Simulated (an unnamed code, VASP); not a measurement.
One calculation of As, two programs

```
As
1.0
     1.80506    1.04215   11.42633
    -1.80506    1.04215   11.42633
     0.00000   -2.08430   11.42633
As
4
Cartesian
  0.0000 0.0000 2.3381
  0.0000 0.0000 31.9409
  0.0000 0.0000 7.6981
  0.0000 0.0000 26.5809
```

Alike in both runs: functional PBE; k mesh 9 × 9 × 9; occupations gaussian, width 0.1 eV; no spin polarisation.

The unnamed code relaxed the structure, and its values are those at the end. VASP's run is a single point on that final structure, the one shown.

```csv
,VASP,unnamed code
version,VASP 6.6.1,unnamed code
potentials or method,"VASP PAW PBE potentials, release 64 (As_d)","scalar-relativistic, plane waves, PAW"
plane-wave cutoff (eV),510,420
valence electrons in the cell,60,60
```

VASP gave:

- gap on the k mesh at the Fermi level (eV): 1.06
- least direct gap on the mesh (eV): 1.46
- pressure (GPa): 0.0
- rms of the force components (eV/Å): 0.011

Q: What did the unnamed code give for the same quantities?

A: gap on the k mesh at the Fermi level (eV): 1.08; least direct gap on the mesh (eV): 1.48; pressure (GPa): 0.0; rms of the force components (eV/Å): 0.004.
